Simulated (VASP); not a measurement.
# AlNi3 (I4mm) in VASP: single point with r2SCAN

Aim: the single point of AlNi3 with r2SCAN.

All numbers are computed with VASP 6.6.1; they aren't measurements. Logs are shortened: lines on timing, memory, paths and dates and some standing lists are left out, and cuts for length are marked.

### Step 1. The cell of the first run

It takes space group I4mm (No. 107, tetragonal). Conventional cell: a = 3.962 Å, b = 3.962 Å, c = 5.604 Å, α = 90.00°, β = 90.00°, γ = 90.00°. Within 3.2 Å of Al (site symmetry 4mm) lie 14 Ni at 2.43 to 3.16 Å. Within 3.0 Å of Ni (site symmetry 2mm) lie 10 Ni at 2.24 to 2.80 Å and 4 Al at 2.43 Å. Within 3.0 Å of Ni (site symmetry 4mm) lie 8 Ni at 2.24 to 2.65 Å and 5 Al at 2.44 to 2.82 Å.

### Step 2. Single point, r2SCAN (atom 3 (Ni) moved -0.360 Å towards its neighbour atom 1 (Al) at 2.802 Å)

File POSCAR:

```
AlNi3
1.0
    0.0000000000      2.8018887551      2.8018887551
    2.8018887551      0.0000000000      2.8018887551
    2.8018887551      2.8018887551      0.0000000000
Al Ni
1 3
Direct
    0.5000000000      0.5000000000      0.5000000000
    0.2500000000      0.2500000000      0.2500000000
    0.0642423792      0.0642423792     -0.0642423792
    0.7500000000      0.7500000000      0.7500000000
```

File INCAR.step1:

```
PREC = Accurate
ENCUT = 520
ISMEAR = 0
SIGMA = 0.15
LREAL = F
LASPH = T
NELM = 60
NBANDS = 24
GGA = PE
ALGO = Normal
EDIFF = 1E-4
LWAVE = T
LCHARG = F
```

File INCAR.step2:

```
PREC = Accurate
ENCUT = 520
EDIFF = 1E-7
ISMEAR = 0
SIGMA = 0.15
LREAL = F
LASPH = T
NELM = 60
ALGO = Normal
ISIF = 2
LWAVE = F
LCHARG = F
METAGGA = R2SCAN
LMIXTAU = T
NBANDS = 24
ISTART = 1
```

File KPOINTS:

```
regular mesh
0
Gamma
  14 14 14
```

Potentials or basis: VASP PAW PBE potentials, release 64 (Al, Ni).

The run is started by

```bash
cat potpaw_PBE.64/Al/POTCAR potpaw_PBE.64/Ni/POTCAR > POTCAR
cp INCAR.step1 INCAR
mpirun -np 1 vasp_std > vasp.out
cp INCAR.step2 INCAR
mpirun -np 1 vasp_std > vasp.out
```

OUTCAR:

```text
PREC = Accurate
   ENCUT = 520
   EDIFF = 1E-7
   ISMEAR = 0
   LREAL = F
   LASPH = T
   NELM = 60
   ISIF = 2
   METAGGA = R2SCAN
   ISTART = 1

 ion  position               nearest neighbor table
   1  0.500  0.500  0.500-   2 2.43   4 2.43   2 2.43   2 2.43   4 2.43   2 2.43   4 2.43   4 2.43
                             3 2.44   3 2.82   3 2.82   3 2.82   3 2.82   3 3.16
   2  0.250  0.250  0.250-   3 2.24   3 2.24   1 2.43   1 2.43   1 2.43   1 2.43   3 2.65   3 2.65
                             4 2.80   4 2.80   4 2.80   4 2.80   4 2.80   4 2.80
   3  0.064  0.064  0.936-   4 2.24   4 2.24   2 2.24   2 2.24   1 2.44   4 2.65   4 2.65   2 2.65
                             2 2.65   1 2.82   1 2.82   1 2.82   1 2.82   1 3.16
   4  0.750  0.750  0.750-   3 2.24   3 2.24   1 2.43   1 2.43   1 2.43   1 2.43   3 2.65   3 2.65
                             2 2.80   2 2.80   2 2.80   2 2.80   2 2.80   2 2.80

  LATTYP: Found a face centered cubic cell.
 ALAT       =     5.6037775102

  Lattice vectors:

 A1 = (   0.0000000000,   2.8018887551,   2.8018887551)
 A2 = (   2.8018887551,   0.0000000000,   2.8018887551)
 A3 = (   2.8018887551,   2.8018887551,   0.0000000000)

Analysis of symmetry for initial positions (statically):
=====================================================================
 Subroutine PRICEL returns:
 Original cell was already a primitive cell.

 Routine SETGRP: Setting up the symmetry group for a
 face centered cubic supercell.

 Subroutine GETGRP returns: Found  8 space group operations
 (whereof  8 operations were pure point group operations)
 out of a pool of 48 trial point group operations.

The static configuration has the point symmetry C_4v.

Analysis of symmetry for dynamics (positions and initial velocities):
=====================================================================
 Subroutine PRICEL returns:
 Original cell was already a primitive cell.

 Routine SETGRP: Setting up the symmetry group for a
 face centered cubic supercell.

 Subroutine GETGRP returns: Found  8 space group operations
 (whereof  8 operations were pure point group operations)
 out of a pool of 48 trial point group operations.

The dynamic configuration has the point symmetry C_4v.

 Subroutine INISYM returns: Found  8 space group operations
 (whereof  8 operations are pure point group operations),
 and found     1 'primitive' translations

----------------------------------------------------------------------------------------

                                     Primitive cell

  volume of cell :      43.9929

  direct lattice vectors                    reciprocal lattice vectors
     0.000000000  2.801888755  2.801888755    -0.178451053  0.178451053  0.178451053
     2.801888755  0.000000000  2.801888755     0.178451053 -0.178451053  0.178451053
     2.801888755  2.801888755  0.000000000     0.178451053  0.178451053 -0.178451053

  length of vectors
     3.962469078  3.962469078  3.962469078     0.309086291  0.309086291  0.309086291

  position of ions in fractional coordinates (direct lattice)
     0.500000000  0.500000000  0.500000000
     0.250000000  0.250000000  0.250000000
     0.064242379  0.064242379  0.935757621
     0.750000000  0.750000000  0.750000000

  ion indices of the primitive-cell ions
   primitive index   ion index
                 1           1
                 2           2
                 3           3
                 4           4

----------------------------------------------------------------------------------------

 KPOINTS: regular mesh

Automatic generation of k-mesh.
 Grid dimensions read from file:
 generate k-points for:   14   14   14

 Generating k-lattice:

  Cartesian coordinates                     Fractional coordinates (reciprocal lattice)
    -0.012746504  0.012746504  0.012746504     0.071428571  0.000000000  0.000000000
     0.012746504 -0.012746504  0.012746504     0.000000000  0.071428571  0.000000000
     0.012746504  0.012746504 -0.012746504     0.000000000  0.000000000  0.071428571

  Length of vectors
     0.022077592  0.022077592  0.022077592

  Shift w.r.t. Gamma in fractional coordinates (k-lattice)
     0.000000000  0.000000000  0.000000000

 Subroutine IBZKPT returns following result:
 ===========================================

 Found    244 irreducible k-points:

 Following reciprocal coordinates:
            Coordinates               Weight
  0.000000  0.000000  0.000000      1.000000
  0.071429  0.000000  0.000000      8.000000
  0.142857  0.000000  0.000000      8.000000
  0.214286  0.000000  0.000000      8.000000
  0.285714  0.000000  0.000000      8.000000
  0.357143  0.000000  0.000000      8.000000
[... 16 lines left out ...]
 -0.428571  0.071429  0.000000      8.000000
  0.000000 -0.428571  0.071429     16.000000
 [... further k-points ...]
   k-points           NKPTS =    244   k-points in BZ     NKDIM =    244   number of bands    NBANDS=     24
   number of dos      NEDOS =    301   number of ions     NIONS =      4
   total plane-waves  NPLWV =  27000
   dimension x,y,z NGX =    30 NGY =   30 NGZ =   30
   dimension x,y,z NGXF=    60 NGYF=   60 NGZF=   60
   ions per type =               1   3
   NGX,Y,Z   is equivalent  to a cutoff of  12.59, 12.59, 12.59 a.u.
   NGXF,Y,Z  is equivalent  to a cutoff of  25.17, 25.17, 25.17 a.u.
 SYSTEM =  unknown system
   PREC   = accura    normal or accurate (medium, high low for compatibility)
   ISTART =      1    job   : 0-new  1-cont  2-samecut
   ICHARG =      0    charge: 1-file 2-atom 10-const
   ISPIN  =      1    spin polarized calculation?
   LNONCOLLINEAR =      F non collinear calculations
   LSORBIT =      F    spin-orbit coupling
   LASPH  =      T    aspherical Exc in radial PAW
   ENCUT  =  520.0 eV  38.22 Ry    6.18 a.u.   7.37  7.37  7.37*2*pi/ulx,y,z
   NELM   =     60;   NELMIN=  2; NELMDL=  0     # of ELM steps
   EDIFF  = 0.1E-06   stopping-criterion for ELM
   LREAL  =      F    real-space projection
   EDIFFG = 0.1E-05   stopping-criterion for IOM
   NSW    =      0    number of steps for IOM
   IBRION =     -1    ionic relax: 0-MD 1-quasi-New 2-CG
   NFREE  =      0    steps in history (QN), initial steepest desc. (CG)
   ISIF   =      2    stress and relaxation
   ISYM   =      2    0-nonsym 1-usesym 2-fastsym
   POTIM  = 0.5000    time-step for ionic-motion
   TEBEG  =    0.0;   TEEND  =   0.0 temperature during run
   PSTRESS=    0.0 pullay stress
   NELECT =      33.0000    total number of electrons
   NUPDOWN=      -1.0000    fix difference up-down
   EMIN   =  10.00;   EMAX   =-10.00  energy-range for DOS
   EFERMI =   0.00;   METHOD = LEGACY
   ISMEAR =     0;   SIGMA  =   0.15  broadening in eV -4-tet -1-fermi 0-gaus
   EFERMI_NEDOS =   21; number of points for ismear=-14 and -15
   IALGO  =     38    algorithm
   IMIX   =      4    mixing-type and parameters
     AMIX     =   0.40;   BMIX     =  1.00
     AMIX_MAG =   1.60;   BMIX_MAG =  1.00
  volume/ion in A,a.u.               =      11.00        74.22
  Fermi-wavevector in a.u.,A,eV,Ry     =   1.487483  2.810935 30.104316  2.212605
  Thomas-Fermi vector in A             =   2.600638
   LORBIT       =      0    0 simple, 1 ext, 2 COOP (PROOUT), +10 PAW based schemes
   METAGGA = R2SCAN    functional components
   LHFCALC =     F    Hartree Fock is set to
   AEXX    =    0.0000 exact exchange contribution
   IVDW    =     0    specifies the selected vdW correction
   LEPSILON=     F    determine dielectric tensor
   LRPA    =     F    only Hartree local field effects (RPA)
 non-spin polarized calculation
 Gauss-broadening in eV      SIGMA  =   0.15
  energy-cutoff  :      520.00
  volume of cell :       43.99
 maximum number of plane-waves:      1243
 NGX is ok and might be reduce to    30

 number of electron      33.0000016 magnetization

 Free energy of the ion-electron system (eV)
  ---------------------------------------------------
  ext. energy  EPLUGINS =         0.00000000
  ---------------------------------------------------
  free energy    TOTEN  =       -43.42945677 eV

  energy without entropy =      -43.39627966  energy(sigma->0) =      -43.41286822

 E-fermi :   9.8238     XC(G=0): -13.8440

 val. band max:        9.8196458463   @ k =   0.1429  -0.3571   0.5000
 cond. band min:       9.8247640045   @ k =  -0.3571   0.1429   0.0000
 fundamental gap:      0.0051181583
 Fermi energy:         9.8238364323

 k-point     1 :       0.0000    0.0000    0.0000
  band No.  band energies     occupation
      1      -0.8877      2.00000
      2       5.8239      2.00000
      3       5.8413      2.00000
      4       6.1027      2.00000
      5       6.1027      2.00000
      6       6.4233      2.00000
[... 16 lines left out ...]
     23      17.5026      0.00000
     24      19.2160      0.00000

 k-point     2 :       0.0714    0.0000    0.0000
  band No.  band energies     occupation
      1      -0.8084      2.00000
      2       5.8020      2.00000
      3       5.8263      2.00000
      4       6.0762      2.00000
      5       6.1713      2.00000
      6       6.4517      2.00000
[... 16 lines left out ...]
     23      17.7832      0.00000
     24      18.9607      0.00000

 k-point     3 :       0.1429    0.0000    0.0000
  band No.  band energies     occupation
      1      -0.5722      2.00000
      2       5.7656      2.00000
      3       5.7778      2.00000
      4       6.0149      2.00000
      5       6.3308      2.00000
      6       6.5208      2.00000
[... 16 lines left out ...]
     23      18.0149      0.00000
     24      18.7032      0.00000
[... 514 lines left out ...]
 k-point    23 :      -0.4286    0.0714    0.0000
  band No.  band energies     occupation
      1       2.0394      2.00000
      2       3.4638      2.00000
      3       5.9411      2.00000
      4       5.9949      2.00000
      5       6.5287      2.00000
      6       6.8335      2.00000
[... 16 lines left out ...]
     23      18.6227      0.00000
     24      21.6750      0.00000

 k-point    24 :       0.0000   -0.4286    0.0714
  band No.  band energies     occupation
      1       2.0370      2.00000
      2       3.4681      2.00000
      3       5.8871      2.00000
      4       6.0324      2.00000
      5       6.5600      2.00000
      6       6.8299      2.00000
[... 16 lines left out ...]
     23      18.6491      0.00000
     24      21.6602      0.00000

 [... further k-points ...]

------------------------ aborting loop because EDIFF is reached ----------------------------------------

  FORCE on cell =-STRESS in cart. coord.  units (eV):
  Direction    XX          YY          ZZ          XY          YZ          ZX
  --------------------------------------------------------------------------------------
  -------------------------------------------------------------------------------------
  Total        2.5576767      2.5576767      1.5632372      0.0000000      0.0000000     -0.0000000
  in kB       93.1480066     93.1480066     56.9315243      0.0000000      0.0000000     -0.0000000
  external PRESSURE =      81.0758459 kB  Pullay stress =       0.0000000 kB

 VOLUME and BASIS-vectors are now :
 -----------------------------------------------------------------------------
  energy-cutoff  :      520.00
  volume of cell :       43.99
      direct lattice vectors                 reciprocal lattice vectors
     0.000000000  2.801888755  2.801888755    -0.178451053  0.178451053  0.178451053
     2.801888755  0.000000000  2.801888755     0.178451053 -0.178451053  0.178451053
     2.801888755  2.801888755  0.000000000     0.178451053  0.178451053 -0.178451053

 POSITION                                       TOTAL-FORCE (eV/Angst)
 -----------------------------------------------------------------------------------
      2.80189      2.80189      2.80189         0.000000      0.000000      0.778309
      1.40094      1.40094      1.40094         0.000000      0.000000      1.395812
      2.80189      2.80189      0.36000         0.000000      0.000000     -3.569932
      4.20283      4.20283      4.20283        -0.000000     -0.000000      1.395812
 -----------------------------------------------------------------------------------
    total drift:                               -0.000039     -0.000039      0.000277

  FREE ENERGIE OF THE ION-ELECTRON SYSTEM (eV)
  ---------------------------------------------------
  free  energy   TOTEN  =       -43.4294567711 eV

  energy  without entropy=      -43.3962796648  energy(sigma->0) =      -43.41286822
```

Wall time 17 min (1 thread of Intel Xeon Platinum 8559C (Emerald Rapids), shared host); peak memory 0.34 GiB.

What came out:

| Quantity | Value |
| --- | --- |
| Free energy | -43.4295 eV |
| Pressure | 8.1 GPa |
| Largest force | 3.570 eV/Å |
| Band gap on the k mesh | zero (an odd number of electrons rules out a gap without spin polarisation) |

Forces in eV/Å, atoms in the order of the input:
```
Al   0.000  0.000  0.778
Ni   0.000  0.000  1.396
Ni   0.000  0.000 -3.570
Ni   0.000  0.000  1.396
```

Levels at points of the mesh, in eV from the Fermi level:
```
           k point  band 13  band 14  band 15  band 16  band 17  band 18  band 19  band 20
(0.00, 0.00, 0.00)    -0.88    -0.64    -0.61    -0.53     5.10     5.10     5.34     6.22
(0.50, 0.00, 0.00)    -0.98    -0.79    -0.57    -0.38    -0.11     4.21     4.29     5.04
(0.50, 0.50, 0.00)    -1.19    -0.96    -0.83    -0.83    -0.67    -0.56     0.08     4.49
(0.00, 0.50, 0.50)    -1.02    -0.68    -0.28    -0.27    -0.26    -0.25    -0.06     4.24
```

Caveat: the cell differs from its parent crystal (atom 3 (Ni) moved -0.360 Å towards its neighbour atom 1 (Al) at 2.802 Å); the cell stands under pressure; the PAW data sets were made with another functional, which shifts forces and pressure a little.
